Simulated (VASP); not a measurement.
# Sc (P6_3/mmc) in VASP: elastic constants with LDA

Aim: the elastic constants of Sc with LDA.

All numbers are computed with VASP 6.6.1; they aren't measurements. Logs are shortened: lines on timing, memory, paths and dates and some standing lists are left out, and cuts for length are marked.

### 1 The cell of the first run

The structure is hexagonal, space group P6_3/mmc (No. 194). Conventional cell: a = 3.210 Å, b = 3.210 Å, c = 4.981 Å, α = 90.00°, β = 90.00°, γ = 120.00°. Sc (site symmetry -6m2) has 12 Sc at 3.10 to 3.21 Å within 4.1 Å.

### 2 Elastic constants, LDA

INCAR reads:

```
SYSTEM = Sc
ALGO     = Normal         ! electronic algorithm
EDIFF    = 1E-8           ! SCF threshold, eV
ENCUT    = 600            ! plane-wave cutoff, eV
IBRION   = 6              ! ionic algorithm
ISIF     = 3              ! what is computed and relaxed
ISMEAR   = -1             ! smearing method
KPAR     = 4            
LASPH    = .True.         ! aspherical terms in the spheres
LCHARG   = .False.        ! write CHGCAR
LREAL    = .False.        ! projectors in reciprocal space
LWAVE    = .False.        ! write WAVECAR
NBANDS   = 18             ! bands
NELM     = 60             ! most SCF steps
NFREE    = 2            
NSW      = 1              ! ionic steps
POTIM    = 0.015          ! step
PREC     = Accurate       ! precision mode
SIGMA    = 0.1            ! smearing width, eV
```

KPOINTS reads:

```
k-points
0
Gamma
  16 16 10
  0 0 0
```

POSCAR reads:

```
Sc
1.0
    3.2104754898      0.0000000000      0.0000000000
   -1.6052377449      2.7803533324      0.0000000000
    0.0000000000      0.0000000000      4.9812388019
Sc
2
Direct
    0.3333333333      0.6666666667      0.2500000000
    0.6666666667      0.3333333333      0.7500000000
```

Potentials or basis: VASP PAW LDA potentials, release 64 (Sc_sv).

Started as:

```console
$ cat potpaw_LDA.64/Sc_sv/POTCAR > POTCAR
$ mpirun -np 4 vasp_std > vasp.out
```

OUTCAR:

```text
SYSTEM = Sc
   EDIFF = 1E-8
   ENCUT = 600
   IBRION = 6
   ISIF = 3
   ISMEAR = -1
   LASPH = .True.
   LREAL = .False.
   NELM = 60
   NFREE = 2
   NSW = 1
   POTIM = 0.015
   PREC = Accurate

 ion  position               nearest neighbor table
   1  0.333  0.667  0.250-   2 3.10   2 3.10   2 3.10   2 3.10   2 3.10   2 3.10
   2  0.667  0.333  0.750-   1 3.10   1 3.10   1 3.10   1 3.10   1 3.10   1 3.10

  LATTYP: Found a hexagonal cell.
 ALAT       =     3.2104754898
 C/A-ratio  =     1.5515579601

  Lattice vectors:

 A1 = (   3.2104754898,   0.0000000000,   0.0000000000)
 A2 = (  -1.6052377449,   2.7803533324,   0.0000000000)
 A3 = (   0.0000000000,   0.0000000000,   4.9812388019)

Analysis of symmetry for initial positions (statically):
=====================================================================
 Subroutine PRICEL returns:
 Original cell was already a primitive cell.

 Routine SETGRP: Setting up the symmetry group for a
 hexagonal supercell.

 Subroutine GETGRP returns: Found 24 space group operations
 (whereof 12 operations were pure point group operations)
 out of a pool of 24 trial point group operations.

The static configuration has the point symmetry D_3d.
 The point group associated with its full space group is D_6h.

Analysis of symmetry for dynamics (positions and initial velocities):
=====================================================================
 Subroutine PRICEL returns:
 Original cell was already a primitive cell.

 Routine SETGRP: Setting up the symmetry group for a
 hexagonal supercell.

 Subroutine GETGRP returns: Found 24 space group operations
 (whereof 12 operations were pure point group operations)
 out of a pool of 24 trial point group operations.

The dynamic configuration has the point symmetry D_3d.
[... 837 lines left out ...]
      5     -23.4948      2.00000
      6     -23.3646      2.00000
[... 10 lines left out ...]
     17       7.9314      0.00000
     18       8.4161      0.00000

 [... further k-points ...]

------------------------ aborting loop because EDIFF is reached ----------------------------------------

  FORCE on cell =-STRESS in cart. coord.  units (eV):
  Direction    XX          YY          ZZ          XY          YZ          ZX
  --------------------------------------------------------------------------------------
  -------------------------------------------------------------------------------------
  Total        0.3163992      0.3163992      0.3132137      0.0000000      0.0000000     -0.0000000
  in kB       11.4009045     11.4009045     11.2861198      0.0000000      0.0000000     -0.0000000
  external PRESSURE =      11.3626430 kB  Pullay stress =       0.0000000 kB
[... 17 lines left out ...]
  FREE ENERGIE OF THE ION-ELECTRON SYSTEM (eV)
  ---------------------------------------------------
  free  energy   TOTEN  =       -13.5052269892 eV

  energy  without entropy=      -13.3906729961  energy(sigma->0) =      -13.44794999

 INTERNAL STRAIN TENSORS FROM STRAINED CELLS
 ============================================

 INTERNAL STRAIN TENSOR FOR ION    1 for displacements in x,y,z  (eV/Angst):
          X           Y           Z          XY          YZ          ZX
  --------------------------------------------------------------------------------
  x     0.00000     0.00000    -0.00000    -1.80579     0.00000     0.00000
  y    -1.80285     1.80183     0.00000     0.00016    -0.00114    -0.00058
  z     0.00000     0.00000     0.00000     0.00000    -0.00094     0.00000

 INTERNAL STRAIN TENSORS FROM DISPLACED ATOMS
 ============================================

 INTERNAL STRAIN TENSOR FOR ION    1 for displacements in x,y,z  (eV/Angst):
          X           Y           Z          XY          YZ          ZX
  --------------------------------------------------------------------------------
  x     0.00000     0.00000     0.00000    -1.81410     0.00000     0.00000
  y    -1.81410     1.81410     0.00000     0.00000     0.00000     0.00000
  z    -0.00000    -0.00000     0.00000     0.00000     0.00000     0.00000

 INTERNAL STRAIN TENSOR FOR ION    2 for displacements in x,y,z  (eV/Angst):
          X           Y           Z          XY          YZ          ZX
  --------------------------------------------------------------------------------
  x     0.00000     0.00000     0.00000     1.81410     0.00000     0.00000
  y     1.81410    -1.81410     0.00000     0.00000     0.00000     0.00000
  z     0.00000     0.00000     0.00000     0.00000    -0.00000     0.00000

 Eigenvectors and eigenvalues of the dynamical matrix
 ----------------------------------------------------

   1 f  =    7.184574 THz    45.142009 2PiTHz  239.651586 cm-1    29.712996 meV
             X         Y         Z           dx          dy          dz
     -0.000000  1.853569  1.245310     0.000000   -0.000000    0.707107
      1.605238  0.926784  3.735929     0.000000   -0.000000   -0.707107
[... 16 lines left out ...]
   5 f  =    0.000000 THz     0.000000 2PiTHz    0.000000 cm-1     0.000000 meV
             X         Y         Z           dx          dy          dz
     -0.000000  1.853569  1.245310     0.707107    0.000000    0.000000
      1.605238  0.926784  3.735929     0.707107    0.000000    0.000000

   6 f/i=    0.000000 THz     0.000000 2PiTHz    0.000002 cm-1     0.000000 meV
             X         Y         Z           dx          dy          dz
     -0.000000  1.853569  1.245310     0.000000   -0.424946   -0.565173
      1.605238  0.926784  3.735929     0.000000   -0.424946   -0.565173

--------------------------------------------------------------------------------------------------------

 ELASTIC MODULI CONTR FROM IONIC RELAXATION (kBar)
 Direction    XX          YY          ZZ          XY          YZ          ZX
 --------------------------------------------------------------------------------
 XX         -77.3192     77.3192      0.0000     -0.0000      0.0000      0.0000
 YY          77.3192    -77.3192      0.0000      0.0000      0.0000      0.0000
 ZZ           0.0000      0.0000      0.0000      0.0000      0.0000      0.0000
 XY          -0.0000      0.0000      0.0000    -77.3192      0.0000      0.0000
 YZ           0.0000      0.0000      0.0000      0.0000     -0.0000      0.0000
 ZX           0.0000      0.0000      0.0000      0.0000      0.0000      0.0000
 --------------------------------------------------------------------------------

 TOTAL ELASTIC MODULI (kBar)
 Direction    XX          YY          ZZ          XY          YZ          ZX
 --------------------------------------------------------------------------------
 XX        1139.9737    428.0768    363.0252     -0.0000      0.0000     -0.0000
 YY         428.0768   1139.9737    363.0252      0.0000     -0.0000     -0.0000
 ZZ         363.0252    363.0252   1132.0706      0.0000      0.0000      0.0000
 XY          -0.0000      0.0000      0.0000    355.9485     -0.0000      0.0000
 YZ           0.0000     -0.0000      0.0000     -0.0000    342.4567      0.0000
 ZX          -0.0000     -0.0000      0.0000      0.0000      0.0000    342.4567
 --------------------------------------------------------------------------------
```

OSZICAR:

```text
N       E                     dE             d eps       ncg     rms          rms(c)
DAV:   1     0.370832308440E+03    0.37083E+03   -0.11685E+04  6488   0.152E+03
DAV:   2     0.728433777878E+01   -0.36355E+03   -0.35567E+03  8208   0.561E+02
DAV:   3    -0.143557323334E+02   -0.21640E+02   -0.20814E+02 10744   0.176E+02
[... 189 lines left out ...]
DAV:   4    -0.135052397794E+02    0.43641E-04   -0.11836E-04 15050   0.199E-01    0.127E-02
DAV:   5    -0.135052267360E+02    0.13043E-04   -0.29356E-05 16022   0.149E-01    0.151E-03
DAV:   6    -0.135052269847E+02   -0.24868E-06   -0.31770E-06 10956   0.172E-02    0.472E-04
DAV:   7    -0.135052269900E+02   -0.53506E-08   -0.13341E-07 16222   0.491E-03    0.164E-04
DAV:   8    -0.135052269892E+02    0.85902E-09   -0.78784E-09  6734   0.857E-04
  17 F= -.13505227E+02 E0= -.13447950E+02  d E =-.114554E+00
```

Run time: 20 min. Hardware: 4 MPI ranks of Intel Xeon Platinum 8259CL at 2.50GHz (Skylake/Cascade Lake), shared host; peak memory 1.1 GiB.

What came out:

```
Elastic constants C11, C12, C44 : 115, 44, 34 GPa
Voigt bulk modulus              : 65 GPa
Highest phonon frequency at Γ   : 240 cm⁻¹
```

Phonon frequencies in cm⁻¹ (negative: imaginary):
```csv
q point,frequencies
"(0.000, 0.000, 0.000)",0 0 0 136 136 240
```

Elastic tensor in Voigt notation (GPa, in the Cartesian axes of the cell as first typed):
```
115  44  37   0   0   0
 44 115  37   0   0   0
 37  37 114   0   0   0
  0   0   0  34   0   0
  0   0   0   0  34   0
  0   0   0   0   0  36
```

Clamped-ion elastic tensor (GPa):
```
123  36  37   0   0   0
 36 123  37   0   0   0
 37  37 114   0   0   0
  0   0   0  34   0   0
  0   0   0   0  34   0
  0   0   0   0   0  43
```

Pressure term: the cell is under a pressure of 1.1 GPa, the mean of the first three numbers on OUTCAR's first "in kB" line. That line isn't among those quoted here. VASP's IBRION = 6 tables leave the pressure out of the nine constants of the upper-left block (C11, C12, …, C33). This is a convention, and it matters only for a stressed cell: the moduli and the test of stability need the slopes of stress against strain, which include it. So 1.1 GPa was added to those nine, and the others, such as C44, are unchanged. That makes C11 115 GPa in place of 114, and the Voigt bulk modulus 65 GPa in place of 64. The table in the OUTCAR excerpt is as VASP printed it.

Caveat: the cell is under stress, which shifts elastic constants.
